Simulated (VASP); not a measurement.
# CoSi2 (Immm) in VASP: a series of runs

CoSi2 is run at these levels: PBE; tasks: single point.

Everything below comes from runs of VASP 6.6.1. Logs are shortened: lines on timing, memory, paths and dates and some standing lists are left out, and cuts for length are marked.

### 1 The cell of the first run

The structure is orthorhombic, space group Immm (No. 71). Conventional cell: a = 3.676 Å, b = 3.904 Å, c = 5.360 Å, α = 90.00°, β = 90.00°, γ = 90.00°. Within 3.0 Å of Co (site symmetry mmm) lie 8 Si at 2.27 to 2.37 Å. Si (site symmetry mm2) has 4 Co at 2.27 to 2.37 Å and 6 Si at 2.68 Å within 3.0 Å.

### 2 Single point, PBE (strain -0.0600 x Voigt [0, 0, 0, 1, 0, 0])

The input, INCAR:

```
SYSTEM = CoSi2
  ALGO = Normal
  EDIFF = 1E-7
  ENCUT = 520
  GGA = PE
  ISIF = 2
  ISMEAR = 0
  LASPH = .True.
  LCHARG = .True.
  LELF = .True.
  LREAL = .False.
  LVHAR = .True.
  LWAVE = .False.
  NBANDS = 16
  NELM = 60
  PREC = Accurate
  SIGMA = 0.15
```

The input, KPOINTS:

```
k-points
0
Gamma
  16 16 16
  0 0 0
```

The input, POSCAR:

```
CoSi2
1.0
    0.0000000000      2.5995408861      2.5995408861
    2.6799390578     -0.0803981717      2.6799390578
    2.6799390578      2.6799390578     -0.0803981717
Co Si
1 2
Direct
    0.0000000000      0.0000000000      0.0000000000
    0.2500000000      0.2500000000      0.2500000000
    0.7500000000      0.7500000000      0.7500000000
```

Potentials or basis: VASP PAW PBE potentials, release 64 (Co, Si).

On the command line:

```bash
> cat potpaw_PBE.64/Co/POTCAR potpaw_PBE.64/Si/POTCAR > POTCAR
> mpirun -np 1 vasp_std > vasp.out
```

OUTCAR:

```text
SYSTEM = CoSi2
   EDIFF = 1E-7
   ENCUT = 520
   GGA = PE
   ISIF = 2
   ISMEAR = 0
   LASPH = .True.
   LREAL = .False.
   NELM = 60
   PREC = Accurate

 ion  position               nearest neighbor table
   1  0.000  0.000  0.000-   3 2.27   2 2.27   3 2.27   2 2.27   3 2.37   2 2.37   2 2.37   3 2.37

   2  0.250  0.250  0.250-   1 2.27   1 2.27   1 2.37   1 2.37   3 2.68   3 2.68   3 2.68   3 2.68
                             3 2.68   3 2.68
   3  0.750  0.750  0.750-   1 2.27   1 2.27   1 2.37   1 2.37   2 2.68   2 2.68   2 2.68   2 2.68
                             2 2.68   2 2.68

  LATTYP: Found a body centered orthorhombic cell.
 ALAT       =     3.6763059771
 B/A-ratio  =     1.0618556701
 C/A-ratio  =     1.4579521261

  Lattice vectors:

 A1 = (  -2.6799390578,   0.0803981717,  -2.6799390578)
 A2 = (  -2.6799390578,  -0.0803981717,   2.6799390578)
 A3 = (   2.6799390578,   2.6799390578,  -0.0803981717)

Analysis of symmetry for initial positions (statically):
=====================================================================
 Subroutine PRICEL returns:
 Original cell was already a primitive cell.

 Routine SETGRP: Setting up the symmetry group for a
 body centered orthorhombic supercell.

 Subroutine GETGRP returns: Found  8 space group operations
 (whereof  8 operations were pure point group operations)
 out of a pool of  8 trial point group operations.

The static configuration has the point symmetry D_2h.

Analysis of symmetry for dynamics (positions and initial velocities):
=====================================================================
 Subroutine PRICEL returns:
 Original cell was already a primitive cell.

 Routine SETGRP: Setting up the symmetry group for a
 body centered orthorhombic supercell.

 Subroutine GETGRP returns: Found  8 space group operations
 (whereof  8 operations were pure point group operations)
 out of a pool of  8 trial point group operations.

The dynamic configuration has the point symmetry D_2h.

 Subroutine INISYM returns: Found  8 space group operations
 (whereof  8 operations are pure point group operations),
 and found     1 'primitive' translations

----------------------------------------------------------------------------------------

                                     Primitive cell

  volume of cell :      38.4604

  direct lattice vectors                    reciprocal lattice vectors
     0.000000000  2.599540886  2.599540886    -0.186571407  0.192341656  0.192341656
     2.679939058 -0.080398172  2.679939058     0.186571407 -0.181137288  0.181137288
     2.679939058  2.679939058 -0.080398172     0.186571407  0.181137288 -0.181137288

  length of vectors
     3.676305977  3.790858817  3.790858817     0.329847715  0.316907438  0.316907438

  position of ions in fractional coordinates (direct lattice)
     0.000000000  0.000000000  0.000000000
     0.250000000  0.250000000  0.250000000
     0.750000000  0.750000000  0.750000000

  ion indices of the primitive-cell ions
   primitive index   ion index
                 1           1
                 2           2
                 3           3

----------------------------------------------------------------------------------------

 KPOINTS: k-points

Automatic generation of k-mesh.
 Grid dimensions read from file:
 generate k-points for:   16   16   16

 Generating k-lattice:

  Cartesian coordinates                     Fractional coordinates (reciprocal lattice)
    -0.011660713  0.012021354  0.012021354     0.062500000  0.000000000 -0.000000000
     0.011660713 -0.011321081  0.011321081     0.000000000  0.062500000 -0.000000000
     0.011660713  0.011321081 -0.011321081     0.000000000 -0.000000000  0.062500000

  Length of vectors
     0.020615482  0.019806715  0.019806715

  Shift w.r.t. Gamma in fractional coordinates (k-lattice)
     0.000000000  0.000000000  0.000000000

 Subroutine IBZKPT returns following result:
 ===========================================

 Found    621 irreducible k-points:

 Following reciprocal coordinates:
            Coordinates               Weight
  0.000000  0.000000  0.000000      1.000000
  0.062500  0.000000 -0.000000      4.000000
  0.125000  0.000000 -0.000000      4.000000
  0.187500 -0.000000 -0.000000      4.000000
  0.250000  0.000000 -0.000000      4.000000
  0.312500  0.000000  0.000000      4.000000
[... 16 lines left out ...]
 -0.187500  0.062500 -0.000000      8.000000
 -0.125000  0.062500 -0.000000      8.000000
 [... further k-points ...]
   k-points           NKPTS =    621   k-points in BZ     NKDIM =    621   number of bands    NBANDS=     16
   number of dos      NEDOS =    301   number of ions     NIONS =      3
   total plane-waves  NPLWV =  21952
   dimension x,y,z NGX =    28 NGY =   28 NGZ =   28
   dimension x,y,z NGXF=    56 NGYF=   56 NGZF=   56
   ions per type =               1   2
   NGX,Y,Z   is equivalent  to a cutoff of  12.66, 12.28, 12.28 a.u.
   NGXF,Y,Z  is equivalent  to a cutoff of  25.32, 24.56, 24.56 a.u.
 SYSTEM =  CoSi2
   PREC   = accura    normal or accurate (medium, high low for compatibility)
   ISTART =      0    job   : 0-new  1-cont  2-samecut
   ICHARG =      2    charge: 1-file 2-atom 10-const
   ISPIN  =      1    spin polarized calculation?
   LNONCOLLINEAR =      F non collinear calculations
   LSORBIT =      F    spin-orbit coupling
   LASPH  =      T    aspherical Exc in radial PAW
   ENCUT  =  520.0 eV  38.22 Ry    6.18 a.u.   6.84  7.05  7.05*2*pi/ulx,y,z
   NELM   =     60;   NELMIN=  2; NELMDL= -5     # of ELM steps
   EDIFF  = 0.1E-06   stopping-criterion for ELM
   LREAL  =      F    real-space projection
   EDIFFG = 0.1E-05   stopping-criterion for IOM
   NSW    =      0    number of steps for IOM
   IBRION =     -1    ionic relax: 0-MD 1-quasi-New 2-CG
   NFREE  =      0    steps in history (QN), initial steepest desc. (CG)
   ISIF   =      2    stress and relaxation
   ISYM   =      2    0-nonsym 1-usesym 2-fastsym
   POTIM  = 0.5000    time-step for ionic-motion
   TEBEG  =    0.0;   TEEND  =   0.0 temperature during run
   PSTRESS=    0.0 pullay stress
   NELECT =      17.0000    total number of electrons
   NUPDOWN=      -1.0000    fix difference up-down
   EMIN   =  10.00;   EMAX   =-10.00  energy-range for DOS
   EFERMI =   0.00;   METHOD = LEGACY
   ISMEAR =     0;   SIGMA  =   0.15  broadening in eV -4-tet -1-fermi 0-gaus
   EFERMI_NEDOS =   21; number of points for ismear=-14 and -15
   IALGO  =     38    algorithm
   IMIX   =      4    mixing-type and parameters
     AMIX     =   0.40;   BMIX     =  1.00
     AMIX_MAG =   1.60;   BMIX_MAG =  1.00
  volume/ion in A,a.u.               =      12.82        86.51
  Fermi-wavevector in a.u.,A,eV,Ry     =   1.247058  2.356597 21.159142  1.555153
  Thomas-Fermi vector in A             =   2.381207
   LORBIT       =      0    0 simple, 1 ext, 2 COOP (PROOUT), +10 PAW based schemes
   GGA     = PE    functional components
   LHFCALC =     F    Hartree Fock is set to
   AEXX    =    0.0000 exact exchange contribution
   IVDW    =     0    specifies the selected vdW correction
   LEPSILON=     F    determine dielectric tensor
   LRPA    =     F    only Hartree local field effects (RPA)
 non-spin polarized calculation
 Gauss-broadening in eV      SIGMA  =   0.15
  energy-cutoff  :      520.00
  volume of cell :       38.46
 maximum number of plane-waves:      1057
   NGX = 13   NGY = 15   NGZ = 15

 number of electron      16.9999999 magnetization

 Free energy of the ion-electron system (eV)
  ---------------------------------------------------
  ext. energy  EPLUGINS =         0.00000000
  ---------------------------------------------------
  free energy    TOTEN  =       -19.23561055 eV

  energy without entropy =      -19.22343289  energy(sigma->0) =      -19.22952172

 E-fermi :  10.0670     XC(G=0): -11.7409

 val. band max:       10.0633857595   @ k =   0.3125   0.1250  -0.0000
 cond. band min:      10.0672094686   @ k =  -0.1250   0.2500   0.1875
 fundamental gap:      0.0038237091
 Fermi energy:        10.0669873746

 k-point     1 :       0.0000    0.0000    0.0000
  band No.  band energies     occupation
      1      -3.0376      2.00000
      2       5.8879      2.00000
      3       5.9861      2.00000
      4       6.1126      2.00000
      5       8.1681      2.00000
      6       8.1807      2.00000
[... 8 lines left out ...]
     15      15.7333      0.00000
     16      15.9008      0.00000

 k-point     2 :       0.0625    0.0000   -0.0000
  band No.  band energies     occupation
      1      -2.9757      2.00000
      2       5.9041      2.00000
      3       5.9105      2.00000
      4       6.0730      2.00000
      5       8.1464      2.00000
      6       8.1566      2.00000
[... 8 lines left out ...]
     15      15.5929      0.00000
     16      15.6130      0.00000

 k-point     3 :       0.1250    0.0000   -0.0000
  band No.  band energies     occupation
      1      -2.7907      2.00000
      2       5.5221      2.00000
      3       5.9755      2.00000
      4       6.1226      2.00000
      5       8.0909      2.00000
      6       8.0947      2.00000
[... 8 lines left out ...]
     15      15.5268      0.00000
     16      16.0478      0.00000

 k-point     4 :       0.1875   -0.0000   -0.0000
  band No.  band energies     occupation
      1      -2.4846      2.00000
      2       4.9349      2.00000
      3       6.0737      2.00000
      4       6.2213      2.00000
      5       8.0223      2.00000
      6       8.0272      2.00000
[... 8 lines left out ...]
     15      16.1157      0.00000
     16      16.9979      0.00000
[... 324 lines left out ...]
 k-point    22 :      -0.2500    0.0625    0.0000
  band No.  band energies     occupation
      1      -1.8530      2.00000
      2       3.9403      2.00000
      3       6.0578      2.00000
      4       6.4627      2.00000
      5       7.8036      2.00000
      6       8.1412      2.00000
[... 8 lines left out ...]
     15      17.4808      0.00000
     16      18.4027      0.00000

 k-point    23 :      -0.1875    0.0625   -0.0000
  band No.  band energies     occupation
      1      -2.3122      2.00000
      2       4.6693      2.00000
      3       5.9935      2.00000
      4       6.3280      2.00000
      5       7.8646      2.00000
      6       8.1291      2.00000
[... 8 lines left out ...]
     15      16.5526      0.00000
     16      17.4877      0.00000

 k-point    24 :      -0.1250    0.0625   -0.0000
  band No.  band energies     occupation
      1      -2.6558      2.00000
      2       5.2490      2.00000
      3       5.9563      2.00000
      4       6.2023      2.00000
      5       7.9697      2.00000
      6       8.1517      2.00000
[... 8 lines left out ...]
     15      15.9065      0.00000
     16      16.5758      0.00000

 [... further k-points ...]

------------------------ aborting loop because EDIFF is reached ----------------------------------------

  FORCE on cell =-STRESS in cart. coord.  units (eV):
  Direction    XX          YY          ZZ          XY          YZ          ZX
  --------------------------------------------------------------------------------------
  -------------------------------------------------------------------------------------
  Total        0.1914648      0.1045000      0.1045000      0.0000000      2.1301220      0.0000000
  in kB        7.9760131      4.3532460      4.3532460      0.0000000     88.7363055      0.0000000
  external PRESSURE =       5.5608351 kB  Pullay stress =       0.0000000 kB

 VOLUME and BASIS-vectors are now :
 -----------------------------------------------------------------------------
  energy-cutoff  :      520.00
  volume of cell :       38.46
      direct lattice vectors                 reciprocal lattice vectors
     0.000000000  2.599540886  2.599540886    -0.186571407  0.192341656  0.192341656
     2.679939058 -0.080398172  2.679939058     0.186571407 -0.181137288  0.181137288
     2.679939058  2.679939058 -0.080398172     0.186571407  0.181137288 -0.181137288

 POSITION                                       TOTAL-FORCE (eV/Angst)
 -----------------------------------------------------------------------------------
      0.00000      0.00000      0.00000         0.000000     -0.000000     -0.000000
      1.33997      1.29977      1.29977         0.549498      0.000000      0.000000
      4.01991      3.89931      3.89931        -0.549498     -0.000000     -0.000000
 -----------------------------------------------------------------------------------
    total drift:                               -0.000000     -0.000000      0.000000

  FREE ENERGIE OF THE ION-ELECTRON SYSTEM (eV)
  ---------------------------------------------------
  free  energy   TOTEN  =       -19.2356105461 eV

  energy  without entropy=      -19.2234328896  energy(sigma->0) =      -19.22952172
```

It took 9.3 min on 1 thread of Intel Xeon 8259CL, shared host; peak memory 0.47 GiB.

What came out:

- Free energy: -19.2356 eV
- Pressure: 0.6 GPa
- Largest force: 0.549 eV/Å
- Band gap on the k mesh: zero (an odd number of electrons rules out a gap without spin polarisation)

Forces on the atoms (eV/Å):
```
Co   0.000  0.000  0.000
Si   0.549  0.000  0.000
Si  -0.549  0.000  0.000
```

Stress tensor (GPa, compression positive):
```
0.80 0.00 0.00
0.00 0.44 8.87
0.00 8.87 0.44
```

Caveat: the cell differs from its parent crystal (strain -0.0600 x Voigt [0, 0, 0, 1, 0, 0]); the run has no spin polarisation. Spin polarisation is off, so any magnetic state and its effect on volume and gap are missing.

[end of part 1 of 3]
